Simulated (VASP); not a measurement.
# Mg3ZrN3 in VASP: further runs

Runs on Mg3ZrN3. Level: PBE. Tasks: single point.

Program: VASP 6.6.1. These are calculated values, not measurements. Logs are shortened: lines on timing, memory, paths and dates and some standing lists are left out, and cuts for length are marked.

## (1) The cell of the first run

The typed cell holds 7 atoms: a = 3.147 Å, b = 3.148 Å, c = 8.961 Å, α = 90.00°, β = 90.00°, γ = 90.00°.

The cell was generated, and may not be a known phase.

## (2) Single point, PBE

INCAR

```
SYSTEM = Mg3ZrN3
ALGO = Normal ; EDIFF = 1E-6
ENCUT = 600 ; GGA = PE
GGA_COMPAT = .FALSE. ; ISIF = 2
ISMEAR = 0 ; LASPH = .TRUE.
LCHARG = .TRUE. ; LELF = .TRUE.
LREAL = .FALSE. ; LVHAR = .TRUE.
LWAVE = .FALSE. ; NBANDS = 26
NELM = 120 ; PREC = Accurate
SIGMA = 0.15
```

KPOINTS

```
k-points
0
G
  4 4 2
  0 0 0
```

POSCAR

```
Mg3ZrN3
1.0
    3.1471924959      0.0000000000      0.0000000000
    0.0000000000      3.1475085516      0.0000000000
    0.0000000000      0.0000000000      8.9610164254
Mg Zr N
3 1 3
Direct
    0.0000000000      0.0000000000      0.0000000000
    0.5000000000      0.5000000000      0.2331188128
    0.5000000000      0.5000000000      0.7668811872
    0.0000000000      0.0000000000      0.5000000000
    0.5000000000      0.5000000000      0.0000000000
    0.0000000000      0.0000000000      0.2692194591
    0.0000000000      0.0000000000      0.7307805409
```

Potentials or basis: VASP PAW PBE potentials, release 64 (Mg, Zr_sv, N).

Launch:

```bash
$ cat potpaw_PBE.64/Mg/POTCAR potpaw_PBE.64/Zr_sv/POTCAR potpaw_PBE.64/N/POTCAR > POTCAR
$ mpirun -np 1 vasp_std > vasp.out
```

OUTCAR:

```text
SYSTEM = Mg3ZrN3
   EDIFF = 1E-6
   ENCUT = 600
   GGA = PE
   ISIF = 2
   ISMEAR = 0
   LASPH = .TRUE.
   LREAL = .FALSE.
   NELM = 120
   PREC = Accurate

 ion  position               nearest neighbor table
   1  0.000  0.000  0.000-   5 2.23   5 2.23   5 2.23   5 2.23   7 2.41   6 2.41   3 3.05   3 3.05
                             2 3.05   3 3.05   2 3.05   2 3.05   3 3.05   2 3.05
   2  0.500  0.500  0.233-   5 2.09   6 2.25   6 2.25   6 2.25   6 2.25   1 3.05   1 3.05   1 3.05
                             1 3.05   4 3.27   4 3.27   4 3.27   4 3.27
   3  0.500  0.500  0.767-   5 2.09   7 2.25   7 2.25   7 2.25   7 2.25   1 3.05   1 3.05   1 3.05
                             1 3.05   4 3.27   4 3.27   4 3.27   4 3.27
   4  0.000  0.000  0.500-   6 2.07   7 2.07   2 3.27   3 3.27   2 3.27   3 3.27   2 3.27   3 3.27
                             2 3.27   3 3.27
   5  0.500  0.500  0.000-   2 2.09   3 2.09   1 2.23   1 2.23   1 2.23   1 2.23
   6  0.000  0.000  0.269-   4 2.07   2 2.25   2 2.25   2 2.25   2 2.25   1 2.41
   7  0.000  0.000  0.731-   4 2.07   3 2.25   3 2.25   3 2.25   3 2.25   1 2.41

  LATTYP: Found a simple orthorhombic cell.
 ALAT       =     3.1471924959
 B/A-ratio  =     1.0001004246
 C/A-ratio  =     2.8473048398

  Lattice vectors:

 A1 = (   3.1471924959,   0.0000000000,   0.0000000000)
 A2 = (   0.0000000000,   3.1475085516,   0.0000000000)
 A3 = (   0.0000000000,   0.0000000000,   8.9610164254)

Analysis of symmetry for initial positions (statically):
=====================================================================
 Subroutine PRICEL returns:
 Original cell was already a primitive cell.

 Routine SETGRP: Setting up the symmetry group for a
 simple orthorhombic supercell.

 Subroutine GETGRP returns: Found  8 space group operations
 (whereof  8 operations were pure point group operations)
 out of a pool of  8 trial point group operations.

The static configuration has the point symmetry D_2h.

Analysis of symmetry for dynamics (positions and initial velocities):
=====================================================================
 Subroutine PRICEL returns:
 Original cell was already a primitive cell.

 Routine SETGRP: Setting up the symmetry group for a
 simple orthorhombic supercell.

 Subroutine GETGRP returns: Found  8 space group operations
 (whereof  8 operations were pure point group operations)
 out of a pool of  8 trial point group operations.

The dynamic configuration has the point symmetry D_2h.

 Subroutine INISYM returns: Found  8 space group operations
 (whereof  8 operations are pure point group operations),
 and found     1 'primitive' translations

----------------------------------------------------------------------------------------

                                     Primitive cell

  volume of cell :      88.7662

  direct lattice vectors                    reciprocal lattice vectors
     3.147192496  0.000000000  0.000000000     0.317743513  0.000000000  0.000000000
     0.000000000  3.147508552  0.000000000     0.000000000  0.317711607  0.000000000
     0.000000000  0.000000000  8.961016425     0.000000000  0.000000000  0.111594484

  length of vectors
     3.147192496  3.147508552  8.961016425     0.317743513  0.317711607  0.111594484

  position of ions in fractional coordinates (direct lattice)
     0.000000000  0.000000000  0.000000000
     0.500000000  0.500000000  0.233118813
     0.500000000  0.500000000  0.766881187
     0.000000000  0.000000000  0.500000000
     0.500000000  0.500000000  0.000000000
     0.000000000  0.000000000  0.269219459
     0.000000000  0.000000000  0.730780541

  ion indices of the primitive-cell ions
   primitive index   ion index
                 1           1
                 2           2
                 3           3
                 4           4
                 5           5
                 6           6
                 7           7

----------------------------------------------------------------------------------------

 KPOINTS: k-points

Automatic generation of k-mesh.
 Grid dimensions read from file:
 generate k-points for:    4    4    2

 Generating k-lattice:

  Cartesian coordinates                     Fractional coordinates (reciprocal lattice)
     0.079435878  0.000000000  0.000000000     0.250000000  0.000000000  0.000000000
     0.000000000  0.079427902  0.000000000     0.000000000  0.250000000  0.000000000
     0.000000000  0.000000000  0.055797242     0.000000000  0.000000000  0.500000000

  Length of vectors
     0.079435878  0.079427902  0.055797242

  Shift w.r.t. Gamma in fractional coordinates (k-lattice)
     0.000000000  0.000000000  0.000000000

 Subroutine IBZKPT returns following result:
 ===========================================

 Found     18 irreducible k-points:

 Following reciprocal coordinates:
            Coordinates               Weight
  0.000000  0.000000  0.000000      1.000000
  0.250000  0.000000  0.000000      2.000000
  0.500000  0.000000  0.000000      1.000000
  0.000000  0.250000  0.000000      2.000000
  0.250000  0.250000  0.000000      4.000000
  0.500000  0.250000  0.000000      2.000000
[... 10 lines left out ...]
  0.250000  0.500000  0.500000      2.000000
  0.500000  0.500000  0.500000      1.000000
   k-points           NKPTS =     18   k-points in BZ     NKDIM =     18   number of bands    NBANDS=     26
   number of dos      NEDOS =    301   number of ions     NIONS =      7
   total plane-waves  NPLWV =  56448
   dimension x,y,z NGX =    28 NGY =   28 NGZ =   72
   dimension x,y,z NGXF=    56 NGYF=   56 NGZF=  144
   ions per type =               3   1   3
   NGX,Y,Z   is equivalent  to a cutoff of  14.79, 14.79, 13.36 a.u.
   NGXF,Y,Z  is equivalent  to a cutoff of  29.58, 29.58, 26.72 a.u.
 SYSTEM =  Mg3ZrN3
   PREC   = accura    normal or accurate (medium, high low for compatibility)
   ISTART =      0    job   : 0-new  1-cont  2-samecut
   ICHARG =      2    charge: 1-file 2-atom 10-const
   ISPIN  =      1    spin polarized calculation?
   LNONCOLLINEAR =      F non collinear calculations
   LSORBIT =      F    spin-orbit coupling
   LASPH  =      T    aspherical Exc in radial PAW
   ENCUT  =  600.0 eV  44.10 Ry    6.64 a.u.   6.29  6.29 17.90*2*pi/ulx,y,z
   NELM   =    120;   NELMIN=  2; NELMDL= -5     # of ELM steps
   EDIFF  = 0.1E-05   stopping-criterion for ELM
   LREAL  =      F    real-space projection
   EDIFFG = 0.1E-04   stopping-criterion for IOM
   NSW    =      0    number of steps for IOM
   IBRION =     -1    ionic relax: 0-MD 1-quasi-New 2-CG
   NFREE  =      0    steps in history (QN), initial steepest desc. (CG)
   ISIF   =      2    stress and relaxation
   ISYM   =      2    0-nonsym 1-usesym 2-fastsym
   POTIM  = 0.5000    time-step for ionic-motion
   TEBEG  =    0.0;   TEEND  =   0.0 temperature during run
   PSTRESS=    0.0 pullay stress
   NELECT =      33.0000    total number of electrons
   NUPDOWN=      -1.0000    fix difference up-down
   EMIN   =  10.00;   EMAX   =-10.00  energy-range for DOS
   EFERMI =   0.00;   METHOD = LEGACY
   ISMEAR =     0;   SIGMA  =   0.15  broadening in eV -4-tet -1-fermi 0-gaus
   EFERMI_NEDOS =   21; number of points for ismear=-14 and -15
   IALGO  =     38    algorithm
   IMIX   =      4    mixing-type and parameters
     AMIX     =   0.40;   BMIX     =  1.00
     AMIX_MAG =   1.60;   BMIX_MAG =  1.00
  volume/ion in A,a.u.               =      12.68        85.57
  Fermi-wavevector in a.u.,A,eV,Ry     =   1.177146  2.224483 18.853220  1.385673
  Thomas-Fermi vector in A             =   2.313498
   LORBIT       =      0    0 simple, 1 ext, 2 COOP (PROOUT), +10 PAW based schemes
   GGA     = PE    functional components
   LHFCALC =     F    Hartree Fock is set to
   AEXX    =    0.0000 exact exchange contribution
   IVDW    =     0    specifies the selected vdW correction
   LEPSILON=     F    determine dielectric tensor
   LRPA    =     F    only Hartree local field effects (RPA)
 non-spin polarized calculation
 Gauss-broadening in eV      SIGMA  =   0.15
  energy-cutoff  :      600.00
  volume of cell :       88.77
 maximum number of plane-waves:      3000
 NGX is ok and might be reduce to    28
   NGX = 13   NGY = 13   NGZ = 35

 number of electron      32.9999999 magnetization

 Free energy of the ion-electron system (eV)
  ---------------------------------------------------
  ext. energy  EPLUGINS =         0.00000000
  ---------------------------------------------------
  free energy    TOTEN  =       -41.90053204 eV

  energy without entropy =      -41.81294974  energy(sigma->0) =      -41.85674089

 E-fermi :   4.8111     XC(G=0): -10.6537

 val. band max:        4.8061269261   @ k =   0.0000   0.2500   0.5000
 cond. band min:       4.8201732330   @ k =   0.5000   0.0000   0.0000
 fundamental gap:      0.0140463069
 Fermi energy:         4.8110620455

 k-point     1 :       0.0000    0.0000    0.0000
  band No.  band energies     occupation
      1     -43.3779      2.00000
      2     -21.4824      2.00000
      3     -21.2476      2.00000
      4     -21.2474      2.00000
      5      -8.9757      2.00000
      6      -7.8433      2.00000
[... 18 lines left out ...]
     25      12.6502      0.00000
     26      13.4038      0.00000

 k-point     2 :       0.2500    0.0000    0.0000
  band No.  band energies     occupation
      1     -43.3482      2.00000
      2     -21.5610      2.00000
      3     -21.4421      2.00000
      4     -21.2203      2.00000
      5      -8.5396      2.00000
      6      -7.5946      2.00000
[... 18 lines left out ...]
     25      13.4829      0.00000
[... 434 lines left out ...]
     25      13.8030      0.00000
     26      14.0394      0.00000

 k-point    18 :       0.5000    0.5000    0.5000
  band No.  band energies     occupation
      1     -43.2602      2.00000
      2     -21.7765      2.00000
      3     -21.7761      2.00000
      4     -21.3281      2.00000
      5      -7.3835      2.00000
      6      -6.9942      2.00000
[... 18 lines left out ...]
     25      12.7254      0.00000
     26      13.1826      0.00000

------------------------ aborting loop because EDIFF is reached ----------------------------------------

  FORCE on cell =-STRESS in cart. coord.  units (eV):
  Direction    XX          YY          ZZ          XY          YZ          ZX
  --------------------------------------------------------------------------------------
  -------------------------------------------------------------------------------------
  Total       -0.2409577     -0.2437710      0.1241977      0.0000000      0.0000000      0.0000000
  in kB       -4.3491442     -4.3999228      2.2416959      0.0000000      0.0000000      0.0000000
  external PRESSURE =      -2.1691237 kB  Pullay stress =       0.0000000 kB

 VOLUME and BASIS-vectors are now :
 -----------------------------------------------------------------------------
  energy-cutoff  :      600.00
  volume of cell :       88.77
      direct lattice vectors                 reciprocal lattice vectors
     3.147192496  0.000000000  0.000000000     0.317743513  0.000000000  0.000000000
     0.000000000  3.147508552  0.000000000     0.000000000  0.317711607  0.000000000
     0.000000000  0.000000000  8.961016425     0.000000000  0.000000000  0.111594484

 POSITION                                       TOTAL-FORCE (eV/Angst)
 -----------------------------------------------------------------------------------
      0.00000      0.00000      0.00000         0.000000     -0.000000     -0.000000
      1.57360      1.57375      2.08898         0.000000      0.000000     -0.008747
      1.57360      1.57375      6.87203         0.000000     -0.000000      0.008747
      0.00000      0.00000      4.48051         0.000000     -0.000000     -0.000000
      1.57360      1.57375      0.00000         0.000000     -0.000000     -0.000000
      0.00000      0.00000      2.41248         0.000000      0.000000     -0.044634
      0.00000      0.00000      6.54854         0.000000     -0.000000      0.044634
 -----------------------------------------------------------------------------------
    total drift:                               -0.000000      0.000000      0.000000

  FREE ENERGIE OF THE ION-ELECTRON SYSTEM (eV)
  ---------------------------------------------------
  free  energy   TOTEN  =       -41.9005320448 eV

  energy  without entropy=      -41.8129497361  energy(sigma->0) =      -41.85674089
```

Run time: 83 s. Hardware: 1 thread of Intel Xeon (Emerald Rapids), shared host; peak memory 0.25 GiB.

What came out:

| Property | Result |
| --- | --- |
| Free energy | -41.9005 eV |
| Pressure | -0.2 GPa |
| Largest force | 0.045 eV/Å |
| Band gap on the k mesh | zero (an odd number of electrons rules out a gap without spin polarisation) |

Forces in eV/Å, atoms in the order of the input:
```
Mg   0.000  0.000  0.000
Mg   0.000  0.000 -0.009
Mg   0.000  0.000  0.009
Zr   0.000  0.000  0.000
N    0.000  0.000  0.000
N    0.000  0.000 -0.045
N    0.000  0.000  0.045
```

Stress tensor (GPa, compression positive):
```
-0.43  0.00  0.00
 0.00 -0.44  0.00
 0.00  0.00  0.22
```

Caveat: the k points lie up to 0.50 Å⁻¹ apart, too coarse for converged energies and pressures of a metal; an odd number of electrons without spin polarisation forces a metal; a magnetic or distorted state may lie lower.

## (3) Single point, PBE

INCAR

```
PREC     = Accurate       # precision mode
ENCUT    = 600            # plane-wave cutoff, eV
EDIFF    = 1E-6           # SCF threshold, eV
ISMEAR   = 0              # smearing method
SIGMA    = 0.15           # smearing width, eV
LREAL    = F              # projectors in reciprocal space
LASPH    = T              # aspherical terms in the spheres
NELM     = 120            # most SCF steps
ALGO     = Normal         # electronic algorithm
ISIF     = 2              # what is computed and relaxed
LWAVE    = F              # write WAVECAR
LCHARG   = F              # write CHGCAR
GGA      = PE             # functional
NBANDS   = 26             # bands
GGA_COMPAT= F
```

KPOINTS

```
Automatic mesh
0
Gamma
  4 4 2
```

POSCAR

```
Mg3ZrN3
1.0
    3.1487408987      0.0000000000      0.0000000000
    0.0000000000      3.1487408987      0.0000000000
    0.0000000000      0.0000000000      8.9589345174
Mg Zr N
3 1 3
Direct
    0.5000000000      0.5000000000      0.2328488770
    0.5000000000      0.5000000000      0.7671511230
    0.0000000000      0.0000000000      0.0000000000
    0.0000000000      0.0000000000      0.5000000000
    0.0000000000      0.0000000000      0.2691429896
    0.0000000000      0.0000000000      0.7308570104
    0.5000000000      0.5000000000      0.0000000000
```

Potentials or basis: VASP PAW PBE potentials, release 64 (Mg, Zr_sv, N).

Launch:

```bash
$ cat potpaw_PBE.64/Mg/POTCAR potpaw_PBE.64/Zr_sv/POTCAR potpaw_PBE.64/N/POTCAR > POTCAR
$ mpirun -np 1 vasp_std > vasp.out
```

Wall time 78 s (1 thread of Intel Xeon 8481C, shared host); peak memory 0.24 GiB.

Results (log left out):

```
Free energy            : -41.9004 eV
Pressure               : -0.3 GPa
Largest force          : 0.044 eV/Å
Band gap on the k mesh : zero (an odd number of electrons rules out a gap without spin polarisation)
```

Forces in eV/Å, atoms in the order of the input:
```
Mg   0.000  0.000  0.016
Mg   0.000  0.000 -0.016
Mg   0.000  0.000  0.000
Zr   0.000  0.000  0.000
N    0.000  0.000 -0.044
N    0.000  0.000  0.044
N    0.000  0.000  0.000
```

Stress tensor (GPa, compression positive):
```
-0.53  0.00  0.00
 0.00 -0.53  0.00
 0.00  0.00  0.25
```

Levels at points of the mesh, in eV from the Fermi level:
```tsv
k point	band 14	band 15	band 16	band 17	band 18	band 19	band 20	band 21
(0.00, 0.00, 0.00)	-0.67	-0.66	-0.14	0.18	0.18	3.71	4.71	4.88
(0.50, 0.00, 0.00)	-0.74	-0.71	-0.12	0.01	2.00	2.36	2.44	5.19
(0.50, 0.50, 0.00)	-1.94	-1.94	-1.26	-0.21	2.62	2.62	5.04	6.18
(0.00, 0.00, 0.50)	-0.66	-0.35	-0.35	-0.05	-0.05	3.19	4.71	4.95
(0.50, 0.00, 0.50)	-0.71	-0.11	-0.07	0.01	1.93	2.17	2.44	5.18
(0.50, 0.50, 0.50)	-2.20	-2.08	-1.19	-0.46	2.97	2.97	4.80	5.93
```

Caveat: the k points lie up to 0.50 Å⁻¹ apart, too coarse for converged energies and pressures of a metal; an odd number of electrons without spin polarisation forces a metal; a magnetic or distorted state may lie lower.
